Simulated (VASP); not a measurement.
# Ti (P6/mmm) in VASP: further runs

Ti is run at these levels: r2SCAN; tasks: single point, relaxation of shape and atoms at fixed volume.

All numbers are computed with VASP 6.6.1; they aren't measurements. Logs are shortened: lines on timing, memory, paths and dates and some standing lists are left out, and cuts for length are marked.

**1. The cell of the first run**

Symmetry: P6/mmm, No. 191, hexagonal system. Conventional cell: a = 4.600 Å, b = 4.600 Å, c = 2.820 Å, α = 90.00°, β = 90.00°, γ = 120.00°. Within 3.7 Å of Ti (site symmetry 6/mmm) lie 14 Ti at 2.82 to 3.01 Å. Ti (site symmetry -6m2) has 11 Ti at 2.66 to 3.01 Å within 3.5 Å.

This isn't the form of Ti at room conditions, which is hcp.

**2. Single point, r2SCAN**

File POSCAR:

```
Ti
1.0
    4.6000000000      0.0000000000      0.0000000000
   -2.3000000000      3.9837168574      0.0000000000
    0.0000000000      0.0000000000      2.8200000000
Ti
3
Direct
    0.0000000000      0.0000000000      0.0000000000
    0.3333333333      0.6666666667      0.5000000000
    0.6666666667      0.3333333333      0.5000000000
```

File INCAR.step1:

```
SYSTEM = Ti
PREC = Accurate ; ENCUT = 520
ISMEAR = 0 ; SIGMA = 0.1
LREAL = .FALSE. ; LASPH = .TRUE.
NELM = 100 ; NBANDS = 25
GGA = PE ; ALGO = Normal
EDIFF = 1E-4 ; LWAVE = .TRUE.
LCHARG = .FALSE.
```

File INCAR.step2:

```
SYSTEM = Ti
PREC = Accurate ; ENCUT = 520
EDIFF = 1E-7 ; ISMEAR = 0
SIGMA = 0.1 ; LREAL = .FALSE.
LASPH = .TRUE. ; NELM = 100
ALGO = Normal ; ISIF = 2
LWAVE = .FALSE. ; LCHARG = .FALSE.
METAGGA = R2SCAN ; LMIXTAU = .TRUE.
NBANDS = 25 ; ISTART = 1
```

File KPOINTS:

```
Automatic mesh
0
G
  6 6 6
  0 0 0
```

Potentials or basis: VASP PAW PBE potentials, release 64 (Ti_sv).

Started as:

```sh
$ cat potpaw_PBE.64/Ti_sv/POTCAR > POTCAR
$ cp INCAR.step1 INCAR
$ mpirun -np 1 vasp_std > vasp.out
$ cp INCAR.step2 INCAR
$ mpirun -np 1 vasp_std > vasp.out
```

OUTCAR:

```text
SYSTEM = Ti
   PREC = Accurate
   ENCUT = 520
   EDIFF = 1E-7
   ISMEAR = 0
   LREAL = .FALSE.
   LASPH = .TRUE.
   NELM = 100
   ISIF = 2
   METAGGA = R2SCAN
   ISTART = 1

 ion  position               nearest neighbor table
   1  0.000  0.000  0.000-
   2  0.333  0.667  0.500-   3 2.66   3 2.66   3 2.66
   3  0.667  0.333  0.500-   2 2.66   2 2.66   2 2.66

  LATTYP: Found a hexagonal cell.
 ALAT       =     4.6000000000
 C/A-ratio  =     0.6130434783

  Lattice vectors:

 A1 = (   4.6000000000,   0.0000000000,   0.0000000000)
 A2 = (  -2.3000000000,   3.9837168574,   0.0000000000)
 A3 = (   0.0000000000,   0.0000000000,   2.8200000000)

Analysis of symmetry for initial positions (statically):
=====================================================================
 Subroutine PRICEL returns:
 Original cell was already a primitive cell.

 Routine SETGRP: Setting up the symmetry group for a
 hexagonal supercell.

 Subroutine GETGRP returns: Found 24 space group operations
 (whereof 24 operations were pure point group operations)
 out of a pool of 24 trial point group operations.

The static configuration has the point symmetry D_6h.

Analysis of symmetry for dynamics (positions and initial velocities):
=====================================================================
 Subroutine PRICEL returns:
 Original cell was already a primitive cell.

 Routine SETGRP: Setting up the symmetry group for a
 hexagonal supercell.

 Subroutine GETGRP returns: Found 24 space group operations
 (whereof 24 operations were pure point group operations)
 out of a pool of 24 trial point group operations.

The dynamic configuration has the point symmetry D_6h.

 Subroutine INISYM returns: Found 24 space group operations
 (whereof 24 operations are pure point group operations),
 and found     1 'primitive' translations

----------------------------------------------------------------------------------------

                                     Primitive cell

  volume of cell :      51.6768

  direct lattice vectors                    reciprocal lattice vectors
     4.600000000  0.000000000  0.000000000     0.217391304  0.125510928  0.000000000
    -2.300000000  3.983716857  0.000000000     0.000000000  0.251021856  0.000000000
     0.000000000  0.000000000  2.820000000     0.000000000  0.000000000  0.354609929

  length of vectors
     4.600000000  4.600000000  2.820000000     0.251021856  0.251021856  0.354609929

  position of ions in fractional coordinates (direct lattice)
     0.000000000  0.000000000  0.000000000
     0.333333333  0.666666667  0.500000000
     0.666666667  0.333333333  0.500000000

  ion indices of the primitive-cell ions
   primitive index   ion index
                 1           1
                 2           2
                 3           3

----------------------------------------------------------------------------------------

 KPOINTS: Automatic mesh

Automatic generation of k-mesh.
 Grid dimensions read from file:
 generate k-points for:    6    6    6

 Generating k-lattice:

  Cartesian coordinates                     Fractional coordinates (reciprocal lattice)
     0.036231884  0.020918488  0.000000000     0.166666667  0.000000000  0.000000000
     0.000000000  0.041836976  0.000000000     0.000000000  0.166666667  0.000000000
     0.000000000  0.000000000  0.059101655     0.000000000  0.000000000  0.166666667

  Length of vectors
     0.041836976  0.041836976  0.059101655

  Shift w.r.t. Gamma in fractional coordinates (k-lattice)
     0.000000000  0.000000000  0.000000000

 Subroutine IBZKPT returns following result:
 ===========================================

 Found     28 irreducible k-points:

 Following reciprocal coordinates:
            Coordinates               Weight
  0.000000  0.000000  0.000000      1.000000
  0.166667  0.000000  0.000000      6.000000
  0.333333  0.000000  0.000000      6.000000
  0.500000 -0.000000  0.000000      3.000000
  0.166667  0.166667  0.000000      6.000000
  0.333333  0.166667  0.000000     12.000000
[... 16 lines left out ...]
  0.166667  0.000000  0.500000      6.000000
  0.333333  0.000000  0.500000      6.000000
 [... further k-points ...]
   k-points           NKPTS =     28   k-points in BZ     NKDIM =     28   number of bands    NBANDS=     25
   number of dos      NEDOS =    301   number of ions     NIONS =      3
   total plane-waves  NPLWV =  31104
   dimension x,y,z NGX =    36 NGY =   36 NGZ =   24
   dimension x,y,z NGXF=    72 NGYF=   72 NGZF=   48
   ions per type =               3
   NGX,Y,Z   is equivalent  to a cutoff of  13.01, 13.01, 14.15 a.u.
   NGXF,Y,Z  is equivalent  to a cutoff of  26.02, 26.02, 28.30 a.u.
 SYSTEM =  Ti
   PREC   = accura    normal or accurate (medium, high low for compatibility)
   ISTART =      1    job   : 0-new  1-cont  2-samecut
   ICHARG =      0    charge: 1-file 2-atom 10-const
   ISPIN  =      1    spin polarized calculation?
   LNONCOLLINEAR =      F non collinear calculations
   LSORBIT =      F    spin-orbit coupling
   LASPH  =      T    aspherical Exc in radial PAW
   ENCUT  =  520.0 eV  38.22 Ry    6.18 a.u.   8.55  8.55  5.24*2*pi/ulx,y,z
   NELM   =    100;   NELMIN=  2; NELMDL=  0     # of ELM steps
   EDIFF  = 0.1E-06   stopping-criterion for ELM
   LREAL  =      F    real-space projection
   EDIFFG = 0.1E-05   stopping-criterion for IOM
   NSW    =      0    number of steps for IOM
   IBRION =     -1    ionic relax: 0-MD 1-quasi-New 2-CG
   NFREE  =      0    steps in history (QN), initial steepest desc. (CG)
   ISIF   =      2    stress and relaxation
   ISYM   =      2    0-nonsym 1-usesym 2-fastsym
   POTIM  = 0.5000    time-step for ionic-motion
   TEBEG  =    0.0;   TEEND  =   0.0 temperature during run
   PSTRESS=    0.0 pullay stress
   NELECT =      36.0000    total number of electrons
   NUPDOWN=      -1.0000    fix difference up-down
   EMIN   =  10.00;   EMAX   =-10.00  energy-range for DOS
   EFERMI =   0.00;   METHOD = LEGACY
   ISMEAR =     0;   SIGMA  =   0.10  broadening in eV -4-tet -1-fermi 0-gaus
   EFERMI_NEDOS =   21; number of points for ismear=-14 and -15
   IALGO  =     38    algorithm
   IMIX   =      4    mixing-type and parameters
     AMIX     =   0.40;   BMIX     =  1.00
     AMIX_MAG =   1.60;   BMIX_MAG =  1.00
  volume/ion in A,a.u.               =      17.23       116.24
  Fermi-wavevector in a.u.,A,eV,Ry     =   1.451255  2.742475 28.655807  2.106142
  Thomas-Fermi vector in A             =   2.568774
   LORBIT       =      0    0 simple, 1 ext, 2 COOP (PROOUT), +10 PAW based schemes
   METAGGA = R2SCAN    functional components
   LHFCALC =     F    Hartree Fock is set to
   AEXX    =    0.0000 exact exchange contribution
   IVDW    =     0    specifies the selected vdW correction
   LEPSILON=     F    determine dielectric tensor
   LRPA    =     F    only Hartree local field effects (RPA)
 non-spin polarized calculation
 Gauss-broadening in eV      SIGMA  =   0.10
  energy-cutoff  :      520.00
  volume of cell :       51.68
 maximum number of plane-waves:      1424
 NGX is ok and might be reduce to    36

 number of electron      35.9999981 magnetization

 Free energy of the ion-electron system (eV)
  ---------------------------------------------------
  ext. energy  EPLUGINS =         0.00000000
  ---------------------------------------------------
  free energy    TOTEN  =       -38.91128544 eV

  energy without entropy =      -38.89951216  energy(sigma->0) =      -38.90539880

 E-fermi :   8.3609     XC(G=0): -12.4423

 val. band max:        8.3395254842   @ k =   0.0000   0.0000   0.0000
 cond. band min:       8.4224561200   @ k =   0.3333   0.3333   0.1667
 fundamental gap:      0.0829306358
 Fermi energy:         8.3609161102

 k-point     1 :       0.0000    0.0000    0.0000
  band No.  band energies     occupation
      1     -50.9091      2.00000
      2     -50.6643      2.00000
      3     -50.5082      2.00000
      4     -26.1707      2.00000
      5     -26.1706      2.00000
      6     -26.0897      2.00000
[... 17 lines left out ...]
     24      10.3515      0.00000
     25      10.4810      0.00000

 k-point     2 :       0.1667    0.0000    0.0000
  band No.  band energies     occupation
      1     -50.9053      2.00000
      2     -50.6582      2.00000
      3     -50.5185      2.00000
      4     -26.2458      2.00000
      5     -26.2185      2.00000
      6     -26.0121      2.00000
[... 17 lines left out ...]
     24      10.0777      0.00000
     25      10.9213      0.00000

 k-point     3 :       0.3333    0.0000    0.0000
  band No.  band energies     occupation
      1     -50.8979      2.00000
      2     -50.6400      2.00000
      3     -50.5447      2.00000
      4     -26.3210      2.00000
      5     -26.1994      2.00000
      6     -25.9315      2.00000
[... 17 lines left out ...]
     24      10.5898      0.00000
     25      11.2112      0.00000

 k-point     4 :       0.5000   -0.0000    0.0000
  band No.  band energies     occupation
      1     -50.8944      2.00000
      2     -50.6237      2.00000
      3     -50.5648      2.00000
      4     -26.3489      2.00000
      5     -26.1402      2.00000
      6     -25.9700      2.00000
[... 17 lines left out ...]
     24      10.6001      0.00000
     25      11.1883      0.00000

 k-point     5 :       0.1667    0.1667    0.0000
  band No.  band energies     occupation
      1     -50.8997      2.00000
      2     -50.6455      2.00000
      3     -50.5372      2.00000
      4     -26.2647      2.00000
      5     -26.2558      2.00000
      6     -25.9776      2.00000
[... 17 lines left out ...]
     24      10.3974      0.00000
     25      11.2838      0.00000

 k-point     6 :       0.3333    0.1667    0.0000
  band No.  band energies     occupation
      1     -50.8946      2.00000
      2     -50.6226      2.00000
      3     -50.5658      2.00000
      4     -26.2993      2.00000
      5     -26.1901      2.00000
      6     -26.0326      2.00000
[... 17 lines left out ...]
     24      10.6978      0.00000
     25      10.9728      0.00000
[... 393 lines left out ...]
 k-point    21 :       0.3333    0.3333    0.3333
  band No.  band energies     occupation
      1     -50.8496      2.00000
      2     -50.5506      2.00000
      3     -50.5506      2.00000
      4     -26.2707      2.00000
      5     -26.1530      2.00000
      6     -26.1530      2.00000
[... 17 lines left out ...]
     24      10.9006      0.00000
     25      11.7252      0.00000

 k-point    22 :       0.0000    0.0000    0.5000
  band No.  band energies     occupation
      1     -50.8351      2.00000
      2     -50.6189      2.00000
      3     -50.4515      2.00000
      4     -26.2224      2.00000
      5     -26.1345      2.00000
      6     -26.0573      2.00000
[... 17 lines left out ...]
     24      11.5026      0.00000
     25      11.9787      0.00000

 k-point    23 :       0.1667    0.0000    0.5000
  band No.  band energies     occupation
      1     -50.8351      2.00000
      2     -50.6091      2.00000
      3     -50.4616      2.00000
      4     -26.2371      2.00000
      5     -26.1818      2.00000
      6     -26.0575      2.00000
[... 17 lines left out ...]
     24      11.5003      0.00000
     25      11.5584      0.00000

 k-point    24 :       0.3333    0.0000    0.5000
  band No.  band energies     occupation
      1     -50.8350      2.00000
      2     -50.5838      2.00000
      3     -50.4872      2.00000
      4     -26.2777      2.00000
      5     -26.2252      2.00000
      6     -26.0595      2.00000
[... 17 lines left out ...]
     24      11.5374      0.00000
     25      11.6046      0.00000

 [... further k-points ...]

------------------------ aborting loop because EDIFF is reached ----------------------------------------

  FORCE on cell =-STRESS in cart. coord.  units (eV):
  Direction    XX          YY          ZZ          XY          YZ          ZX
  --------------------------------------------------------------------------------------
  -------------------------------------------------------------------------------------
  Total       -0.4720825     -0.4720825      0.0228573      0.0000000      0.0000000      0.0000000
  in kB      -14.6363608    -14.6363608      0.7086642      0.0000000      0.0000000      0.0000000
  external PRESSURE =      -9.5213525 kB  Pullay stress =       0.0000000 kB

 VOLUME and BASIS-vectors are now :
 -----------------------------------------------------------------------------
  energy-cutoff  :      520.00
  volume of cell :       51.68
      direct lattice vectors                 reciprocal lattice vectors
     4.600000000  0.000000000  0.000000000     0.217391304  0.125510928  0.000000000
    -2.300000000  3.983716857  0.000000000     0.000000000  0.251021856  0.000000000
     0.000000000  0.000000000  2.820000000     0.000000000  0.000000000  0.354609929

 POSITION                                       TOTAL-FORCE (eV/Angst)
 -----------------------------------------------------------------------------------
      0.00000      0.00000      0.00000         0.000000     -0.000000      0.000000
     -0.00000      2.65581      1.41000         0.000000      0.000000     -0.000000
      2.30000      1.32791      1.41000        -0.000000     -0.000000      0.000000
 -----------------------------------------------------------------------------------
    total drift:                                0.000000      0.000000     -0.000000

  FREE ENERGIE OF THE ION-ELECTRON SYSTEM (eV)
  ---------------------------------------------------
  free  energy   TOTEN  =       -38.9112854401 eV

  energy  without entropy=      -38.8995121608  energy(sigma->0) =      -38.90539880
```

It took 5 min on 1 thread of AMD EPYC 7R43 (Zen 3), shared host; peak memory 0.16 GiB.

What came out:

```yaml
Free_energy: -38.9113 eV
Pressure: -1.0 GPa
Band_gap_on_the_k_mesh: zero (bands 18 and 19 overlap by 0.19 eV)
```

Caveat: the k points lie up to 0.37 Å⁻¹ apart; the PAW data sets were made with another functional, which shifts forces and pressure a little.

(Part 1 of 2 ends here.)

The gap in the log of VASP goes by the Fermi energy; the results here count the filled bands.